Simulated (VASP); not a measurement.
# PbS (Fm-3m) in VASP: a series of runs

Runs on PbS. Level: HSE06. Tasks: single point.

Everything below comes from runs of VASP 6.6.1. Logs are shortened: lines on timing, memory, paths and dates and some standing lists are left out, and cuts for length are marked.

## (1) The cell of the first run

The structure is cubic, space group Fm-3m (No. 225). The conventional cell has a = 5.810 Å, b = 5.810 Å, c = 5.810 Å, α = 90.00°, β = 90.00°, γ = 90.00°. Pb (site symmetry m-3m) has 6 S at 2.91 Å within 3.8 Å. Within 3.8 Å of S (site symmetry m-3m) lie 6 Pb at 2.91 Å.

## (2) Single point, HSE06

File POSCAR:

```
PbS
1.0
    0.0000000000      2.9052075019      2.9052075019
    2.9052075019      0.0000000000      2.9052075019
    2.9052075019      2.9052075019      0.0000000000
Pb S
1 1
Direct
    0.0000000000      0.0000000000      0.0000000000
    0.5000000000      0.5000000000      0.5000000000
```

File INCAR.step1:

```
SYSTEM = PbS
PREC = Accurate
ENCUT = 520
EDIFF = 1E-5
ISMEAR = -1
SIGMA = 0.05
LREAL = .FALSE.
LASPH = .TRUE.
NELM = 100
ALGO = Normal
ISIF = 2
LWAVE = .TRUE.
GGA = PE
NBANDS = 17
```

File INCAR.step2:

```
SYSTEM = PbS
PREC = Accurate
ENCUT = 520
EDIFF = 1E-6
ISMEAR = -1
SIGMA = 0.05
LREAL = .FALSE.
LASPH = .TRUE.
NELM = 100
ALGO = Normal
ISIF = 2
LWAVE = .FALSE.
LCHARG = .TRUE.
GGA = PE
LHFCALC = .TRUE.
HFSCREEN = 0.2079
PRECFOCK = Normal
LELF = .TRUE.
LVHAR = .TRUE.
ISTART = 1
NBANDS = 17
```

File KPOINTS:

```
Automatic mesh
0
G
  4 4 4
  0 0 0
```

Potentials or basis: VASP PAW PBE potentials, release 64 (Pb_d, S).

On the command line:

```
cat potpaw_PBE.64/Pb_d/POTCAR potpaw_PBE.64/S/POTCAR > POTCAR
cp INCAR.step1 INCAR
mpirun -np 1 vasp_std > vasp.out
cp INCAR.step2 INCAR
mpirun -np 1 vasp_std > vasp.out
```

OUTCAR:

```text
SYSTEM = PbS
   PREC = Accurate
   ENCUT = 520
   EDIFF = 1E-6
   ISMEAR = -1
   LREAL = .FALSE.
   LASPH = .TRUE.
   NELM = 100
   ISIF = 2
   GGA = PE
   LHFCALC = .TRUE.
   HFSCREEN = 0.2079
   PRECFOCK = Normal
   ISTART = 1

 ion  position               nearest neighbor table
   1  0.000  0.000  0.000-   2 2.91   2 2.91   2 2.91   2 2.91   2 2.91   2 2.91
   2  0.500  0.500  0.500-   1 2.91   1 2.91   1 2.91   1 2.91   1 2.91   1 2.91

  LATTYP: Found a face centered cubic cell.
 ALAT       =     5.8104150038

  Lattice vectors:

 A1 = (   0.0000000000,   2.9052075019,   2.9052075019)
 A2 = (   2.9052075019,   0.0000000000,   2.9052075019)
 A3 = (   2.9052075019,   2.9052075019,   0.0000000000)

Analysis of symmetry for initial positions (statically):
=====================================================================
 Subroutine PRICEL returns:
 Original cell was already a primitive cell.

 Routine SETGRP: Setting up the symmetry group for a
 face centered cubic supercell.

 Subroutine GETGRP returns: Found 48 space group operations
 (whereof 48 operations were pure point group operations)
 out of a pool of 48 trial point group operations.

The static configuration has the point symmetry O_h .

Analysis of symmetry for dynamics (positions and initial velocities):
=====================================================================
 Subroutine PRICEL returns:
 Original cell was already a primitive cell.

 Routine SETGRP: Setting up the symmetry group for a
 face centered cubic supercell.

 Subroutine GETGRP returns: Found 48 space group operations
 (whereof 48 operations were pure point group operations)
 out of a pool of 48 trial point group operations.

The dynamic configuration has the point symmetry O_h .

 Subroutine INISYM returns: Found 48 space group operations
 (whereof 48 operations are pure point group operations),
 and found     1 'primitive' translations

----------------------------------------------------------------------------------------

                                     Primitive cell

  volume of cell :      49.0412

  direct lattice vectors                    reciprocal lattice vectors
     0.000000000  2.905207502  2.905207502    -0.172104746  0.172104746  0.172104746
     2.905207502  0.000000000  2.905207502     0.172104746 -0.172104746  0.172104746
     2.905207502  2.905207502  0.000000000     0.172104746  0.172104746 -0.172104746

  length of vectors
     4.108583851  4.108583851  4.108583851     0.298094165  0.298094165  0.298094165

  position of ions in fractional coordinates (direct lattice)
     0.000000000  0.000000000  0.000000000
     0.500000000  0.500000000  0.500000000

  ion indices of the primitive-cell ions
   primitive index   ion index
                 1           1
                 2           2

----------------------------------------------------------------------------------------

 KPOINTS: Automatic mesh

Automatic generation of k-mesh.
 Grid dimensions read from file:
 generate k-points for:    4    4    4

 Generating k-lattice:

  Cartesian coordinates                     Fractional coordinates (reciprocal lattice)
    -0.043026187  0.043026187  0.043026187     0.250000000  0.000000000  0.000000000
     0.043026187 -0.043026187  0.043026187     0.000000000  0.250000000  0.000000000
     0.043026187  0.043026187 -0.043026187     0.000000000  0.000000000  0.250000000

  Length of vectors
     0.074523541  0.074523541  0.074523541

  Shift w.r.t. Gamma in fractional coordinates (k-lattice)
     0.000000000  0.000000000  0.000000000

 Subroutine IBZKPT returns following result:
 ===========================================

 Found      8 irreducible k-points:

 Following reciprocal coordinates:
            Coordinates               Weight
  0.000000  0.000000  0.000000      1.000000
  0.250000  0.000000  0.000000      8.000000
  0.500000  0.000000  0.000000      4.000000
  0.250000  0.250000  0.000000      6.000000
  0.500000  0.250000  0.000000     24.000000
 -0.250000  0.250000  0.000000     12.000000
[... 46 lines left out ...]
      2     -12.3093      2.00000
      3     -12.3092      2.00000
      4     -12.3092      2.00000
      5     -12.3092      2.00000
      6      -9.3877      2.00000
[... 9 lines left out ...]
     16      13.6449      0.00000
     17      15.5387      0.00000

 k-point     2 :       0.2500    0.0000    0.0000
  band No.  band energies     occupation
      1     -12.3328      2.00000
      2     -12.3328      2.00000
      3     -12.3081      2.00000
      4     -12.2805      2.00000
      5     -12.2805      2.00000
      6      -8.7904      2.00000
[... 9 lines left out ...]
     16      15.0146      0.00000
     17      19.3464      0.00000

 k-point     3 :       0.5000    0.0000    0.0000
  band No.  band energies     occupation
      1     -12.3560      2.00000
      2     -12.3560      2.00000
      3     -12.3088      2.00000
      4     -12.2517      2.00000
      5     -12.2517      2.00000
      6      -7.9031      2.00000
[... 9 lines left out ...]
     16      17.3787      0.00000
     17      18.0459      0.00000

 k-point     4 :       0.2500    0.2500    0.0000
  band No.  band energies     occupation
      1     -12.4021      2.00000
      2     -12.3256      2.00000
      3     -12.2932      2.00000
      4     -12.2720      2.00000
      5     -12.2720      2.00000
      6      -8.5444      2.00000
[... 9 lines left out ...]
     16      17.4044      0.00000
     17      17.4044      0.00000

 k-point     5 :       0.5000    0.2500    0.0000
  band No.  band energies     occupation
      1     -12.4493      2.00000
      2     -12.3142      2.00000
      3     -12.3128      2.00000
      4     -12.2614      2.00000
      5     -12.2447      2.00000
      6      -7.6176      2.00000
[... 9 lines left out ...]
     16      18.0749      0.00000
     17      18.8808      0.00000

 k-point     6 :      -0.2500    0.2500    0.0000
  band No.  band energies     occupation
      1     -12.3834      2.00000
      2     -12.3386      2.00000
      3     -12.2927      2.00000
      4     -12.2740      2.00000
      5     -12.2685      2.00000
      6      -7.9628      2.00000
[... 9 lines left out ...]
     16      17.2079      0.00000
     17      18.1751      0.00000

 k-point     7 :       0.5000    0.5000    0.0000
  band No.  band energies     occupation
      1     -12.5482      2.00000
      2     -12.3422      2.00000
      3     -12.2770      2.00000
      4     -12.2321      2.00000
      5     -12.2321      2.00000
      6      -7.2806      2.00000
[... 9 lines left out ...]
     16      19.7058      0.00000
     17      19.7058      0.00000

 k-point     8 :      -0.2500    0.5000    0.2500
  band No.  band energies     occupation
      1     -12.4824      2.00000
      2     -12.3135      2.00000
      3     -12.2894      2.00000
      4     -12.2894      2.00000
      5     -12.2321      2.00000
      6      -7.2555      2.00000
[... 9 lines left out ...]
     16      19.6371      0.00000
     17      19.6878      0.00000

------------------------ aborting loop because EDIFF is reached ----------------------------------------

  FORCE on cell =-STRESS in cart. coord.  units (eV):
  Direction    XX          YY          ZZ          XY          YZ          ZX
  --------------------------------------------------------------------------------------
  -------------------------------------------------------------------------------------
  Total        1.6787470      1.6787470      1.6787470      0.0000000     -0.0000000     -0.0000000
  in kB       54.8446614     54.8446614     54.8446614      0.0000000     -0.0000000     -0.0000000
  external PRESSURE =      54.8446614 kB  Pullay stress =       0.0000000 kB

 VOLUME and BASIS-vectors are now :
 -----------------------------------------------------------------------------
  energy-cutoff  :      520.00
  volume of cell :       49.04
      direct lattice vectors                 reciprocal lattice vectors
     0.000000000  2.905207502  2.905207502    -0.172104746  0.172104746  0.172104746
     2.905207502  0.000000000  2.905207502     0.172104746 -0.172104746  0.172104746
     2.905207502  2.905207502  0.000000000     0.172104746  0.172104746 -0.172104746

 POSITION                                       TOTAL-FORCE (eV/Angst)
 -----------------------------------------------------------------------------------
      0.00000      0.00000      0.00000         0.000000     -0.000000     -0.000000
      2.90521      2.90521      2.90521         0.000000      0.000000      0.000000
 -----------------------------------------------------------------------------------
    total drift:                               -0.000000      0.000001     -0.000000

  FREE ENERGIE OF THE ION-ELECTRON SYSTEM (eV)
  ---------------------------------------------------
  free  energy   TOTEN  =       -10.3257248413 eV

  energy  without entropy=      -10.3252582285  energy(sigma->0) =      -10.32549153
```

It took 3.7 min on 1 thread of AMD EPYC 9R45 (Zen 5), shared host; peak memory 0.25 GiB.

What came out:

- Free energy: -10.3257 eV
- Pressure: 5.5 GPa
- Band gap on the k mesh: 0.51 eV

Levels at points of the mesh, in eV from the valence-band top:
| k point | band 7 | band 8 | band 9 | band 10 | band 11 | band 12 | band 13 | band 14 |
| --- | --- | --- | --- | --- | --- | --- | --- | --- |
| (0.00, 0.00, 0.00) | -6.39 | -3.01 | -3.01 | -3.01 | 6.12 | 6.12 | 6.12 | 7.14 |
| (0.50, 0.00, 0.00) | -10.22 | -2.55 | -2.55 | 0.00 | 0.51 | 2.20 | 2.20 | 9.43 |
| (0.50, 0.50, 0.00) | -7.93 | -6.58 | -4.50 | -4.50 | 3.95 | 6.59 | 6.72 | 6.72 |

Caveat: the k points lie up to 0.47 Å⁻¹ apart; the PAW data sets were made with another functional, which shifts forces and pressure a little; spin-orbit coupling is left out, which moves the levels of the heavy elements. A k mesh can miss the band edges.

## (3) Single point, HSE06

This run uses another cell than the first one, of 25.04 Å³/atom.

File POSCAR:

```
PbS
1.0
    0.0000000000      2.9256673838      2.9256673838
    2.9256673838      0.0000000000      2.9256673838
    2.9256673838      2.9256673838      0.0000000000
Pb S
1 1
Direct
    0.0000000000      0.0000000000      0.0000000000
    0.5000000000      0.5000000000      0.5000000000
```

File INCAR.step1:

```
  ALGO = Normal
  EDIFF = 1E-5
  ENCUT = 520
  GGA = PE
  ISIF = 2
  ISMEAR = -1
  LASPH = T
  LCHARG = F
  LREAL = F
  LWAVE = T
  NBANDS = 17
  NELM = 100
  PREC = Accurate
  SIGMA = 0.05
```

File INCAR.step2:

```
  ALGO = Normal
  EDIFF = 1E-7
  ENCUT = 520
  GGA = PE
  HFSCREEN = 0.2079
  ISIF = 2
  ISMEAR = -1
  ISTART = 1
  LASPH = T
  LCHARG = F
  LHFCALC = T
  LREAL = F
  LWAVE = F
  NBANDS = 17
  NELM = 100
  PREC = Accurate
  PRECFOCK = Normal
  SIGMA = 0.05
```

File KPOINTS:

```
k-points
0
Gamma
  4 4 4
```

Potentials or basis: VASP PAW PBE potentials, release 64 (Pb_d, S).

On the command line:

```
cat potpaw_PBE.64/Pb_d/POTCAR potpaw_PBE.64/S/POTCAR > POTCAR
cp INCAR.step1 INCAR
mpirun -np 1 vasp_std > vasp.out
cp INCAR.step2 INCAR
mpirun -np 1 vasp_std > vasp.out
```

Run time: 5 min. Hardware: 1 thread of AMD EPYC 9R45 (Zen 5), shared host; peak memory 0.26 GiB.

It converged, with:

```yaml
Free_energy: -10.3569 eV
Pressure: 3.9 GPa
Band_gap_on_the_k_mesh: 0.61 eV
```

Levels at points of the mesh, in eV from the valence-band top:
```csv
k point,band 6,band 7,band 8,band 9,band 10,band 11,band 12,band 13,band 14,band 15
"(0.00, 0.00, 0.00)",-15.63,-6.40,-2.85,-2.85,-2.85,6.10,6.10,6.10,7.24,7.24
"(0.50, 0.00, 0.00)",-14.20,-10.03,-2.40,-2.40,0.00,0.61,2.30,2.30,9.44,10.96
"(0.50, 0.50, 0.00)",-13.63,-7.85,-6.33,-4.30,-4.30,4.10,6.55,6.67,6.67,12.16
```

Caveat: the k points lie up to 0.46 Å⁻¹ apart; the PAW data sets were made with another functional, which shifts forces and pressure a little; spin-orbit coupling is left out, which moves the levels of the heavy elements. A k mesh can miss the band edges.

## (4) Single point, HSE06

This run uses another cell than the first one, of 25.56 Å³/atom.

File POSCAR:

```
PbS
1.0
    0.0000000000      2.9458450378      2.9458450378
    2.9458450378      0.0000000000      2.9458450378
    2.9458450378      2.9458450378      0.0000000000
Pb S
1 1
Direct
    0.0000000000      0.0000000000      0.0000000000
    0.5000000000      0.5000000000      0.5000000000
```

File INCAR.step1:

```
SYSTEM = PbS
PREC = Accurate
ENCUT = 520
EDIFF = 1E-5
ISMEAR = -1
SIGMA = 0.05
LREAL = .FALSE.
LASPH = .TRUE.
NELM = 100
ALGO = Normal
ISIF = 2
LWAVE = .TRUE.
LCHARG = .FALSE.
GGA = PE
NBANDS = 17
```

File INCAR.step2:

```
SYSTEM = PbS
PREC = Accurate
ENCUT = 520
EDIFF = 1E-6
ISMEAR = -1
SIGMA = 0.05
LREAL = .FALSE.
LASPH = .TRUE.
NELM = 100
ALGO = Normal
ISIF = 2
LWAVE = .FALSE.
LCHARG = .FALSE.
GGA = PE
LHFCALC = .TRUE.
HFSCREEN = 0.2079
PRECFOCK = Normal
ISTART = 1
NBANDS = 17
```

File KPOINTS:

```
regular mesh
0
G
  4 4 4
  0 0 0
```

On the command line:

```
cat potpaw_PBE.64/Pb_d/POTCAR potpaw_PBE.64/S/POTCAR > POTCAR
cp INCAR.step1 INCAR
mpirun -np 1 vasp_std > vasp.out
cp INCAR.step2 INCAR
mpirun -np 1 vasp_std > vasp.out
```

Wall time 3.8 min (1 thread of AMD EPYC 9R45 (Zen 5), shared host); peak memory 0.26 GiB.

It converged, with:

| Quantity | Value |
| --- | --- |
| Free energy | -10.3780 eV |
| Pressure | 2.4 GPa |
| Band gap on the k mesh | 0.71 eV |

Levels at points of the mesh, in eV from the valence-band top:
```csv
k point,band 6,band 7,band 8,band 9,band 10,band 11,band 12,band 13,band 14,band 15
"(0.00, 0.00, 0.00)",-15.38,-6.40,-2.69,-2.69,-2.69,6.07,6.07,6.07,7.34,7.34
"(0.50, 0.00, 0.00)",-14.01,-9.84,-2.27,-2.27,0.00,0.71,2.40,2.40,9.45,11.03
"(0.50, 0.50, 0.00)",-13.48,-7.78,-6.09,-4.12,-4.12,4.23,6.51,6.63,6.63,12.18
```

Caveat: the k points lie up to 0.46 Å⁻¹ apart; the PAW data sets were made with another functional, which shifts forces and pressure a little; spin-orbit coupling is left out, which moves the levels of the heavy elements.

## (5) Single point, HSE06

This run uses another cell than the first one, of 26.61 Å³/atom.

File POSCAR:

```
PbS
1.0
    0.0000000000      2.9853913009      2.9853913009
    2.9853913009      0.0000000000      2.9853913009
    2.9853913009      2.9853913009      0.0000000000
Pb S
1 1
Direct
    0.0000000000      0.0000000000      0.0000000000
    0.5000000000      0.5000000000      0.5000000000
```

File INCAR.step1:

```
ALGO = Normal
EDIFF = 1E-5
ENCUT = 520
GGA = PE
ISIF = 2
ISMEAR = -1
LASPH = True
LCHARG = False
LREAL = False
LWAVE = True
NBANDS = 17
NELM = 100
PREC = Accurate
SIGMA = 0.05
```

File INCAR.step2:

```
ALGO = Normal
EDIFF = 1E-6
ENCUT = 520
GGA = PE
HFSCREEN = 0.2079
ISIF = 2
ISMEAR = -1
ISTART = 1
LASPH = True
LCHARG = False
LHFCALC = True
LREAL = False
LWAVE = False
NBANDS = 17
NELM = 100
PREC = Accurate
PRECFOCK = Normal
SIGMA = 0.05
```

File KPOINTS:

```
k-points
0
Gamma
  4 4 4
```

On the command line:

```
cat potpaw_PBE.64/Pb_d/POTCAR potpaw_PBE.64/S/POTCAR > POTCAR
cp INCAR.step1 INCAR
mpirun -np 1 vasp_std > vasp.out
cp INCAR.step2 INCAR
mpirun -np 1 vasp_std > vasp.out
```

Wall time 3.7 min (1 thread of AMD EPYC 9R45 (Zen 5), shared host); peak memory 0.26 GiB.

The run converged. Its results:

* Free energy: -10.3943 eV
* Pressure: -0.1 GPa
* Band gap on the k mesh: 0.88 eV

Levels at points of the mesh, in eV from the valence-band top:
```tsv
k point	band 8	band 9	band 10	band 11	band 12	band 13
(0.00, 0.00, 0.00)	-2.41	-2.41	-2.41	6.01	6.01	6.01
(0.50, 0.00, 0.00)	-2.03	-2.03	0.00	0.88	2.55	2.55
(0.50, 0.50, 0.00)	-5.65	-3.77	-3.77	4.48	6.43	6.52
```

Caveat: the k points lie up to 0.46 Å⁻¹ apart; the PAW data sets were made with another functional, which shifts forces and pressure a little; spin-orbit coupling is left out, which moves the levels of the heavy elements. A k mesh can miss the band edges.

## (6) Single point, HSE06

This run uses another cell than the first one, of 27.13 Å³/atom.

File POSCAR:

```
PbS
1.0
    0.0000000000      3.0047775019      3.0047775019
    3.0047775019      0.0000000000      3.0047775019
    3.0047775019      3.0047775019      0.0000000000
Pb S
1 1
Direct
    0.0000000000      0.0000000000      0.0000000000
    0.5000000000      0.5000000000      0.5000000000
```

File INCAR.step1:

```
PREC = Accurate ; ENCUT = 520
EDIFF = 1E-5 ; ISMEAR = -1
SIGMA = 0.05 ; LREAL = False
LASPH = True ; NELM = 60
ALGO = Normal ; ISIF = 2
LWAVE = True ; LCHARG = False
GGA = PE ; NBANDS = 17
```

File INCAR.step2:

```
PREC = Accurate ; ENCUT = 520
EDIFF = 1E-6 ; ISMEAR = -1
SIGMA = 0.05 ; LREAL = False
LASPH = True ; NELM = 60
ALGO = Normal ; ISIF = 2
LWAVE = False ; LCHARG = False
GGA = PE ; LHFCALC = True
HFSCREEN = 0.2079 ; PRECFOCK = Normal
ISTART = 1 ; NBANDS = 17
```

File KPOINTS:

```
regular mesh
0
Gamma
  4 4 4
```

Potentials or basis: VASP PAW PBE potentials, release 64 (Pb_d, S).

On the command line:

```
cat potpaw_PBE.64/Pb_d/POTCAR potpaw_PBE.64/S/POTCAR > POTCAR
cp INCAR.step1 INCAR
mpirun -np 1 vasp_std > vasp.out
cp INCAR.step2 INCAR
mpirun -np 1 vasp_std > vasp.out
```

It took 3.7 min on 1 thread of AMD EPYC 9R45 (Zen 5), shared host; peak memory 0.26 GiB.

It converged, with:

| Quantity | Value |
| --- | --- |
| Free energy | -10.3910 eV |
| Pressure | -1.1 GPa |
| Band gap on the k mesh | 0.96 eV |

Levels at points of the mesh, in eV from the valence-band top:
```
           k point  band 8  band 9  band 10  band 11  band 12  band 13
(0.00, 0.00, 0.00)   -2.29   -2.29    -2.29     5.97     5.97     5.97
(0.50, 0.00, 0.00)   -1.91   -1.91     0.00     0.96     2.62     2.62
(0.50, 0.50, 0.00)   -5.44   -3.61    -3.61     4.59     6.39     6.47
```

Caveat: the k points lie up to 0.45 Å⁻¹ apart; the PAW data sets were made with another functional, which shifts forces and pressure a little; spin-orbit coupling is left out, which moves the levels of the heavy elements. A k mesh can miss the band edges.

## (7) Overview

```csv
cell,gap on the mesh (eV),pressure (GPa)
"a = 4.109 Å, angles 60.0°, 2 atoms",0.51,5.5
"a = 4.138 Å, angles 60.0°, 2 atoms",0.61,3.9
"a = 4.166 Å, angles 60.0°, 2 atoms",0.71,2.4
"a = 4.222 Å, angles 60.0°, 2 atoms",0.88,-0.1
"a = 4.249 Å, angles 60.0°, 2 atoms",0.96,-1.1
```

Alike in all rows: task single point; level HSE06; potentials or basis VASP PAW PBE potentials, release 64 (Pb_d, S); no spin polarisation; k mesh 4 × 4 × 4; cutoff (eV) 520; smearing fermi-dirac 0.05 eV.

Caveats: all runs use coarse meshes; the PAW data sets were made with another functional, which shifts forces and pressure a little; spin-orbit coupling is left out, which moves the levels of the heavy elements.

Absolute energies hang on the potentials; compare differences alone.
